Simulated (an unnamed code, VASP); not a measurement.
Two plane-wave programs on Sn12O25

```xyz
37
Lattice="-5.3733 5.3733 1.6162 -5.3733 -5.3733 1.6162 0.0000 0.0000 9.6974" Properties=species:S:1:pos:R:3 pbc="T T T"
Sn   -3.5737   -1.6051    1.6102
Sn   -3.5719   -1.6038    4.8408
Sn   -3.5706   -1.5971    8.0757
Sn   -6.9787   -1.7795    3.2262
Sn   -6.9737   -1.7833    6.4565
Sn   -6.9736   -1.7819    9.6928
Sn   -3.7467    1.7979    3.2258
Sn   -3.7535    1.8020    6.4566
Sn   -3.7542    1.8047    9.6932
Sn   -7.1540    1.6244    4.8417
Sn   -7.1572    1.6183    8.0726
Sn   -7.1543    1.6226   11.3098
O    -5.8095    1.7338    3.2263
O    -5.8123    1.7307    6.4586
O    -5.8146    1.7318    9.6899
O    -3.6409    0.4565    1.6084
O    -3.6408    0.4566    4.8433
O    -3.6420    0.4619    8.0751
O    -7.0867   -0.4372    4.8429
O    -7.0846   -0.4413    8.0746
O    -7.0848   -0.4363   11.3072
O    -4.9170   -1.7142    3.2262
O    -4.9130   -1.7115    6.4595
O    -4.9152   -1.7119    9.6904
O    -2.2328   -1.6657    3.2250
O    -2.2309   -1.6692    6.4596
O    -2.2335   -1.6690    9.6910
O    -7.0385   -3.1218    4.8402
O    -7.0399   -3.1225    8.0758
O    -7.0445   -3.1187   11.3084
O    -8.4936    1.6862    3.2278
O    -8.4940    1.6878    6.4574
O    -8.4965    1.6876    9.6903
O    -3.6887    3.1406    1.6128
O    -3.6829    3.1389    4.8416
O    -3.6862    3.1433    8.0725
O   -10.6236    0.1038    9.6959
```

Alike in both runs: task single point; functional PBE; k mesh 2 × 2 × 1; occupations gaussian, width 0.05 eV; collinear spin.

|  | VASP | unnamed code |
| --- | --- | --- |
| version | VASP 6.6.1 | unnamed code |
| potentials or method | VASP PAW PBE potentials, release 64 (Sn_d, O) | scalar-relativistic, plane waves, PAW |
| plane-wave cutoff (eV) | 520 | 420 |
| valence electrons in the cell | 318 | 318 |

```csv
,VASP,unnamed code,unnamed code less VASP
gap on the k mesh at the Fermi level (eV),0.39,0.41,+0.022
rms of the force components (eV/Å),0.022,0.011,-0.0117
net moment per atom (μB),0.05,0.05,0.000
size of the moment on the site where the two differ most (μB),1.49,1.79,+0.307
```

Site moments also hang on the region over which each program counts them. Atom by atom the forces differ by 0.018 eV/Å (rms over components). The unnamed code's warnings: moment headroom below auto, stability check not made.

How long it took:

- unnamed code: 112 s of wall time on 4 threads of an Arm Neoverse V2, started by `dft run input.yaml --threads 4 --pin off --max-ram 10240MiB --backend cpu --events-out ev --progress --plain --runs-dir out`.

Each run was timed once on a host shared with other jobs, which can slow it. A time includes anything else that the run computed. The unnamed code was a development build. These times show the scale of the cost.
